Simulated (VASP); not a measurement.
# Ga3S2 (P-6m2) in VASP: notebook

Runs on Ga3S2. Level: PBE. Tasks: single point, relaxation of cell and atoms.

Program: VASP 6.6.1. These are calculated values, not measurements. Logs are shortened: lines on timing, memory, paths and dates and some standing lists are left out, and cuts for length are marked.

### Step 1. The cell of the first run

The structure is hexagonal, space group P-6m2 (No. 187). Conventional cell: a = 4.336 Å, b = 4.336 Å, c = 6.750 Å, α = 90.00°, β = 90.00°, γ = 120.00°. Within 3.7 Å of Ga (site symmetry 3m) lie 4 Ga at 2.80 to 3.19 Å and 6 S at 2.87 to 3.19 Å. Within 3.4 Å of Ga (site symmetry -6m2) lie 5 S at 2.50 to 3.37 Å and 6 Ga at 3.19 Å. Within 3.8 Å of S (site symmetry -6m2) lie 8 Ga at 2.87 to 3.37 Å. Within 3.3 Å of S (site symmetry -6m2) lie 9 Ga at 2.50 to 3.19 Å.

The cell was generated, and may not be a known phase.

### Step 2. Single point, PBE

The input, INCAR:

```
PREC = Accurate ; ENCUT = 520
EDIFF = 1E-7 ; ISMEAR = 0
SIGMA = 0.1 ; LREAL = False
LASPH = True ; NELM = 100
ALGO = Normal ; ISIF = 2
LWAVE = False ; LCHARG = False
GGA = PE ; NBANDS = 34
```

The input, KPOINTS:

```
Automatic mesh
0
Gamma
  12 12 6
```

The input, POSCAR:

```
Ga3S2
1.0
    4.3356712492      0.0000000000      0.0000000000
   -2.1678356246      3.7548014443      0.0000000000
    0.0000000000      0.0000000000      6.7495097067
Ga S
3 2
Direct
    0.6666666667      0.3333333333      0.2072288526
    0.6666666667      0.3333333333      0.7927711474
    0.0000000000      0.0000000000      0.5000000000
    0.0000000000      0.0000000000      0.0000000000
    0.3333333333      0.6666666667      0.5000000000
```

Potentials or basis: VASP PAW PBE potentials, release 64 (Ga_d, S).

The run is started by

```
> cat potpaw_PBE.64/Ga_d/POTCAR potpaw_PBE.64/S/POTCAR > POTCAR
> mpirun -np 1 vasp_std > vasp.out
```

OUTCAR:

```text
PREC = Accurate
   ENCUT = 520
   EDIFF = 1E-7
   ISMEAR = 0
   LREAL = False
   LASPH = True
   NELM = 100
   ISIF = 2
   GGA = PE

 ion  position               nearest neighbor table
   1  0.667  0.333  0.207-   2 2.80
   2  0.667  0.333  0.793-   1 2.80
   3  0.000  0.000  0.500-   5 2.50   5 2.50   5 2.50
   4  0.000  0.000  0.000-
   5  0.333  0.667  0.500-   3 2.50   3 2.50   3 2.50

  LATTYP: Found a hexagonal cell.
 ALAT       =     4.3356712492
 C/A-ratio  =     1.5567392726

  Lattice vectors:

 A1 = (   4.3356712492,   0.0000000000,   0.0000000000)
 A2 = (  -2.1678356246,   3.7548014443,   0.0000000000)
 A3 = (   0.0000000000,   0.0000000000,   6.7495097067)

Analysis of symmetry for initial positions (statically):
=====================================================================
 Subroutine PRICEL returns:
 Original cell was already a primitive cell.

 Routine SETGRP: Setting up the symmetry group for a
 hexagonal supercell.

 Subroutine GETGRP returns: Found 12 space group operations
 (whereof 12 operations were pure point group operations)
 out of a pool of 24 trial point group operations.

The static configuration has the point symmetry D_3h.

Analysis of symmetry for dynamics (positions and initial velocities):
=====================================================================
 Subroutine PRICEL returns:
 Original cell was already a primitive cell.

 Routine SETGRP: Setting up the symmetry group for a
 hexagonal supercell.

 Subroutine GETGRP returns: Found 12 space group operations
 (whereof 12 operations were pure point group operations)
 out of a pool of 24 trial point group operations.

The dynamic configuration has the point symmetry D_3h.

 Subroutine INISYM returns: Found 12 space group operations
 (whereof 12 operations are pure point group operations),
 and found     1 'primitive' translations

----------------------------------------------------------------------------------------

                                     Primitive cell

  volume of cell :     109.8792

  direct lattice vectors                    reciprocal lattice vectors
     4.335671249  0.000000000  0.000000000     0.230644794  0.133162834  0.000000000
    -2.167835625  3.754801444  0.000000000     0.000000000  0.266325667  0.000000000
     0.000000000  0.000000000  6.749509707     0.000000000  0.000000000  0.148158910

  length of vectors
     4.335671249  4.335671249  6.749509707     0.266325667  0.266325667  0.148158910

  position of ions in fractional coordinates (direct lattice)
     0.666666667  0.333333333  0.207228853
     0.666666667  0.333333333  0.792771147
     0.000000000  0.000000000  0.500000000
     0.000000000  0.000000000  0.000000000
     0.333333333  0.666666667  0.500000000

  ion indices of the primitive-cell ions
   primitive index   ion index
                 1           1
                 2           2
                 3           3
                 4           4
                 5           5

----------------------------------------------------------------------------------------

 KPOINTS: Automatic mesh

Automatic generation of k-mesh.
 Grid dimensions read from file:
 generate k-points for:   12   12    6

 Generating k-lattice:

  Cartesian coordinates                     Fractional coordinates (reciprocal lattice)
     0.019220399  0.011096903  0.000000000     0.083333333 -0.000000000  0.000000000
     0.000000000  0.022193806  0.000000000     0.000000000  0.083333333  0.000000000
     0.000000000  0.000000000  0.024693152     0.000000000  0.000000000  0.166666667

  Length of vectors
     0.022193806  0.022193806  0.024693152

  Shift w.r.t. Gamma in fractional coordinates (k-lattice)
     0.000000000  0.000000000  0.000000000

 Subroutine IBZKPT returns following result:
 ===========================================

 Found     76 irreducible k-points:

 Following reciprocal coordinates:
            Coordinates               Weight
  0.000000  0.000000  0.000000      1.000000
  0.083333  0.000000  0.000000      6.000000
  0.166667  0.000000  0.000000      6.000000
  0.250000 -0.000000  0.000000      6.000000
  0.333333  0.000000  0.000000      6.000000
  0.416667  0.000000  0.000000      6.000000
[... 16 lines left out ...]
  0.250000 -0.000000  0.166667     12.000000
  0.333333  0.000000  0.166667     12.000000
 [... further k-points ...]
   k-points           NKPTS =     76   k-points in BZ     NKDIM =     76   number of bands    NBANDS=     34
   number of dos      NEDOS =    301   number of ions     NIONS =      5
   total plane-waves  NPLWV =  51200
   dimension x,y,z NGX =    32 NGY =   32 NGZ =   50
   dimension x,y,z NGXF=    64 NGYF=   64 NGZF=  100
   ions per type =               3   2
   NGX,Y,Z   is equivalent  to a cutoff of  12.27, 12.27, 12.32 a.u.
   NGXF,Y,Z  is equivalent  to a cutoff of  24.54, 24.54, 24.63 a.u.
 SYSTEM =  unknown system
   PREC   = accura    normal or accurate (medium, high low for compatibility)
   ISTART =      0    job   : 0-new  1-cont  2-samecut
   ICHARG =      2    charge: 1-file 2-atom 10-const
   ISPIN  =      1    spin polarized calculation?
   LNONCOLLINEAR =      F non collinear calculations
   LSORBIT =      F    spin-orbit coupling
   LASPH  =      T    aspherical Exc in radial PAW
   ENCUT  =  520.0 eV  38.22 Ry    6.18 a.u.   8.06  8.06 12.55*2*pi/ulx,y,z
   NELM   =    100;   NELMIN=  2; NELMDL= -5     # of ELM steps
   EDIFF  = 0.1E-06   stopping-criterion for ELM
   LREAL  =      F    real-space projection
   EDIFFG = 0.1E-05   stopping-criterion for IOM
   NSW    =      0    number of steps for IOM
   IBRION =     -1    ionic relax: 0-MD 1-quasi-New 2-CG
   NFREE  =      0    steps in history (QN), initial steepest desc. (CG)
   ISIF   =      2    stress and relaxation
   ISYM   =      2    0-nonsym 1-usesym 2-fastsym
   POTIM  = 0.5000    time-step for ionic-motion
   TEBEG  =    0.0;   TEEND  =   0.0 temperature during run
   PSTRESS=    0.0 pullay stress
   NELECT =      51.0000    total number of electrons
   NUPDOWN=      -1.0000    fix difference up-down
   EMIN   =  10.00;   EMAX   =-10.00  energy-range for DOS
   EFERMI =   0.00;   METHOD = LEGACY
   ISMEAR =     0;   SIGMA  =   0.10  broadening in eV -4-tet -1-fermi 0-gaus
   EFERMI_NEDOS =   21; number of points for ismear=-14 and -15
   IALGO  =     38    algorithm
   IMIX   =      4    mixing-type and parameters
     AMIX     =   0.40;   BMIX     =  1.00
     AMIX_MAG =   1.60;   BMIX_MAG =  1.00
  volume/ion in A,a.u.               =      21.98       148.30
  Fermi-wavevector in a.u.,A,eV,Ry     =   1.267534  2.395292 21.859707  1.606643
  Thomas-Fermi vector in A             =   2.400677
   LORBIT       =      0    0 simple, 1 ext, 2 COOP (PROOUT), +10 PAW based schemes
   GGA     = PE    functional components
   LHFCALC =     F    Hartree Fock is set to
   AEXX    =    0.0000 exact exchange contribution
   IVDW    =     0    specifies the selected vdW correction
   LEPSILON=     F    determine dielectric tensor
   LRPA    =     F    only Hartree local field effects (RPA)
 non-spin polarized calculation
 Gauss-broadening in eV      SIGMA  =   0.10
  energy-cutoff  :      520.00
  volume of cell :      109.88
 maximum number of plane-waves:      2990
   NGX = 17   NGY = 17   NGZ = 25

 number of electron      51.0000014 magnetization

 Free energy of the ion-electron system (eV)
  ---------------------------------------------------
  ext. energy  EPLUGINS =         0.00000000
  ---------------------------------------------------
  free energy    TOTEN  =       -17.28837592 eV

  energy without entropy =      -17.28144833  energy(sigma->0) =      -17.28491213

 E-fermi :   4.1897     XC(G=0):  -9.7617

 val. band max:        4.1664277524   @ k =   0.0000   0.0000   0.5000
 cond. band min:       4.2180279128   @ k =   0.3333   0.3333   0.1667
 fundamental gap:      0.0516001604
 Fermi energy:         4.1896690591

 k-point     1 :       0.0000    0.0000    0.0000
  band No.  band energies     occupation
      1     -11.0792      2.00000
      2     -10.9318      2.00000
      3     -10.9318      2.00000
      4     -10.9263      2.00000
      5     -10.9263      2.00000
      6     -10.5285      2.00000
[... 26 lines left out ...]
     33       8.6691      0.00000
     34       8.6691      0.00000

 k-point     2 :       0.0833    0.0000    0.0000
  band No.  band energies     occupation
      1     -11.0767      2.00000
      2     -10.9335      2.00000
      3     -10.9299      2.00000
      4     -10.9266      2.00000
      5     -10.9264      2.00000
      6     -10.5284      2.00000
[... 26 lines left out ...]
     33       8.6919      0.00000
     34       8.8046      0.00000

 k-point     3 :       0.1667    0.0000    0.0000
  band No.  band energies     occupation
      1     -11.0706      2.00000
      2     -10.9374      2.00000
      3     -10.9275      2.00000
      4     -10.9266      2.00000
      5     -10.9246      2.00000
      6     -10.5282      2.00000
[... 26 lines left out ...]
     33       9.1529      0.00000
     34       9.1842      0.00000

 k-point     4 :       0.2500   -0.0000    0.0000
  band No.  band energies     occupation
      1     -11.0639      2.00000
      2     -10.9416      2.00000
      3     -10.9287      2.00000
      4     -10.9268      2.00000
      5     -10.9172      2.00000
      6     -10.5281      2.00000
[... 26 lines left out ...]
     33       9.7328      0.00000
     34       9.8509      0.00000

 k-point     5 :       0.3333    0.0000    0.0000
  band No.  band energies     occupation
      1     -11.0590      2.00000
      2     -10.9442      2.00000
      3     -10.9300      2.00000
      4     -10.9271      2.00000
      5     -10.9098      2.00000
      6     -10.5282      2.00000
[... 621 lines left out ...]
 k-point    22 :       0.1667    0.0000    0.1667
  band No.  band energies     occupation
      1     -11.0703      2.00000
      2     -10.9372      2.00000
      3     -10.9276      2.00000
      4     -10.9267      2.00000
      5     -10.9244      2.00000
      6     -10.5260      2.00000
[... 26 lines left out ...]
     33       9.3773      0.00000
     34       9.8871      0.00000

 k-point    23 :       0.2500   -0.0000    0.1667
  band No.  band energies     occupation
      1     -11.0635      2.00000
      2     -10.9413      2.00000
      3     -10.9289      2.00000
      4     -10.9270      2.00000
      5     -10.9171      2.00000
      6     -10.5257      2.00000
[... 26 lines left out ...]
     33       9.7664      0.00000
     34      10.2157      0.00000

 k-point    24 :       0.3333    0.0000    0.1667
  band No.  band energies     occupation
      1     -11.0586      2.00000
      2     -10.9438      2.00000
      3     -10.9301      2.00000
      4     -10.9272      2.00000
      5     -10.9098      2.00000
      6     -10.5255      2.00000
[... 26 lines left out ...]
     33      10.0675      0.00000
     34      10.2913      0.00000

 [... further k-points ...]

------------------------ aborting loop because EDIFF is reached ----------------------------------------

  FORCE on cell =-STRESS in cart. coord.  units (eV):
  Direction    XX          YY          ZZ          XY          YZ          ZX
  --------------------------------------------------------------------------------------
  -------------------------------------------------------------------------------------
  Total        0.0237152      0.0237152     -0.0145024      0.0000000      0.0000000     -0.0000000
  in kB        0.3457969      0.3457969     -0.2114626      0.0000000      0.0000000     -0.0000000
  external PRESSURE =       0.1600437 kB  Pullay stress =       0.0000000 kB

 VOLUME and BASIS-vectors are now :
 -----------------------------------------------------------------------------
  energy-cutoff  :      520.00
  volume of cell :      109.88
      direct lattice vectors                 reciprocal lattice vectors
     4.335671249  0.000000000  0.000000000     0.230644794  0.133162834  0.000000000
    -2.167835625  3.754801444  0.000000000     0.000000000  0.266325667  0.000000000
     0.000000000  0.000000000  6.749509707     0.000000000  0.000000000  0.148158910

 POSITION                                       TOTAL-FORCE (eV/Angst)
 -----------------------------------------------------------------------------------
      2.16784      1.25160      1.39869        -0.000000      0.000000      0.002573
      2.16784      1.25160      5.35082        -0.000000      0.000000     -0.002573
      0.00000      0.00000      3.37475         0.000000     -0.000000      0.000000
      0.00000      0.00000      0.00000         0.000000     -0.000000      0.000000
     -0.00000      2.50320      3.37475         0.000000     -0.000000      0.000000
 -----------------------------------------------------------------------------------
    total drift:                                0.000007     -0.000004      0.000000

  FREE ENERGIE OF THE ION-ELECTRON SYSTEM (eV)
  ---------------------------------------------------
  free  energy   TOTEN  =       -17.2883759194 eV

  energy  without entropy=      -17.2814483312  energy(sigma->0) =      -17.28491213
```

Wall time 2.7 min (1 thread of Intel Xeon Platinum 8488C (Sapphire Rapids), shared host); peak memory 0.35 GiB.

What came out:

```yaml
Free_energy: -17.2884 eV
Pressure: 0.0 GPa
Band_gap_on_the_k_mesh: zero (an odd number of electrons rules out a gap without spin polarisation)
```

Forces on the atoms (eV/Å):
```
Ga   0.000  0.000  0.003
Ga   0.000  0.000 -0.003
Ga   0.000  0.000  0.000
S    0.000  0.000  0.000
S    0.000  0.000  0.000
```

Levels at points of the mesh, in eV from the Fermi level:
| k point | band 22 | band 23 | band 24 | band 25 | band 26 | band 27 | band 28 | band 29 |
| --- | --- | --- | --- | --- | --- | --- | --- | --- |
| (0.00, 0.00, 0.00) | -2.87 | -2.21 | -2.21 | -1.95 | 0.85 | 1.52 | 1.52 | 2.21 |
| (0.50, 0.00, 0.00) | -3.93 | -2.57 | -2.11 | -1.44 | -0.29 | 2.30 | 2.50 | 2.68 |
| (0.00, 0.00, 0.50) | -2.23 | -2.20 | -2.17 | -2.17 | -0.02 | 1.33 | 1.33 | 1.72 |
| (0.50, 0.00, 0.50) | -3.15 | -2.84 | -2.74 | -1.45 | 0.60 | 1.05 | 2.50 | 3.55 |

(Part 1 of 2 ends here.)

The gap in the log of VASP goes by the Fermi energy; the results here count the filled bands.